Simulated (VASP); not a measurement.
A run of VASP 6.6.1 is set up as follows.

Contents of POSCAR:

```
Y
1.0
    3.6474000000      0.0000000000      0.0000000000
   -1.8237000000      3.1587410578      0.0000000000
    0.0000000000      0.0000000000      5.7306000000
Y
2
Direct
    0.6666666667      0.3333333333      0.7500000000
    0.3333333333      0.6666666667      0.2500000000
```

File INCAR.step1:

```
SYSTEM = Y
PREC = Accurate
ENCUT = 600
ISMEAR = -1
SIGMA = 0.05
LREAL = .False.
LASPH = .True.
NELM = 80
GGA = PE
ALGO = Normal
EDIFF = 1E-4
LWAVE = .True.
LCHARG = .False.
```

Contents of INCAR.step2:

```
SYSTEM = Y
PREC = Accurate
ENCUT = 600
EDIFF = 1E-7
ISMEAR = -1
SIGMA = 0.05
LREAL = .False.
LASPH = .True.
NELM = 80
ALGO = Normal
ISIF = 3
LWAVE = .False.
LCHARG = .False.
METAGGA = R2SCAN
LMIXTAU = .True.
IBRION = 2
NSW = 60
EDIFFG = -0.01
PSTRESS = 300.0
ISTART = 1
```

Contents of KPOINTS:

```
regular mesh
0
Gamma
  8 8 5
  0 0 0
```

Potentials or basis: VASP PAW PBE potentials, release 64 (Y_sv).

Launch:

```bash
$ cat potpaw_PBE.64/Y_sv/POTCAR > POTCAR
$ cp INCAR.step1 INCAR
$ mpirun -np 1 vasp_std > vasp.out
$ cp INCAR.step2 INCAR
$ mpirun -np 1 vasp_std > vasp.out
```

Question: What does it give for the space group after relaxing (to 0.1 Å)?

Answer: P6_3/mmc (No. 194).

Question: What does it give for the relaxed cell?

Answer: a = 3.187 Å, b = 3.187 Å, c = 5.004 Å, α = 90.00°, β = 90.00°, γ = 120.00°.

Question: Predict the relaxed volume.

Answer: 22.01 Å³/atom.

Question: Estimate the band gap on the k mesh.

Answer: Zero (bands 11 and 12 overlap by 2.66 eV).

Step by step:
```
step  energy change (eV)  largest force (eV/Å)  pressure (GPa)  volume (Å³)
   1              0.0000                0.0000            0.76        66.02
   2             12.1763                0.0000          194.29        23.56
   3              1.2363                0.0000           24.16        46.46
   4              1.5349                0.0000           28.41        44.64
   5              1.6483                0.0000           30.02        44.02
   6              1.6485                0.0000           30.02        44.02
   7              1.6487                0.0000           30.01        44.01
```

Caveat: the cell is relaxed towards a set pressure, so the run minimises the enthalpy, not the energy; the volume moved by over 15 % at a fixed basis, so the end points are rough; the PAW data sets were made with another functional, which shifts forces and pressure a little.

Time and hardware: the r2SCAN cell relaxation behind this (2 atoms in its input) took 19 min (wall time) on one MPI rank of Intel Xeon Platinum 8259CL (Skylake/Cascade Lake). The host was shared with other jobs.
